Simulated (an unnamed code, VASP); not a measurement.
**One calculation of N, two programs**

```
N
1.0
     3.48384    0.00000    0.00000
    -1.74192    3.01710    0.00000
     0.00000    0.00000    5.41880
N
2
Direct
  0.33333 0.66667 0.25000
  0.66667 0.33333 0.75000
```

Change from the starting cell: strain -0.040 along x and y, -0.080 along z, atoms carried along.

Alike in both runs: task single point; functional LDA; k mesh 15 × 15 × 8; occupations gaussian, width 0.15 eV; no spin polarisation.

|  | VASP | unnamed code |
| --- | --- | --- |
| version | VASP 6.6.1 | unnamed code |
| potentials or method | VASP PAW LDA potentials, release 64 (N) | scalar-relativistic, plane waves, PAW |
| plane-wave cutoff (eV) | 520 | 420 |
| valence electrons in the cell | 10 | 10 |

```tsv
	VASP	unnamed code	unnamed code less VASP
gap on the k mesh at the Fermi level (eV)	none	none	-
pressure (GPa)	-12.0	-11.9	+0.13
traceless stress, the component that is largest in VASP (GPa)	-1.14	-1.16	-0.016
```

LDA's correlation is that of Perdew and Zunger in VASP and of Perdew and Wang (1992) in the unnamed code. A gap of «none» marks a metal or a gap that the smearing closes.
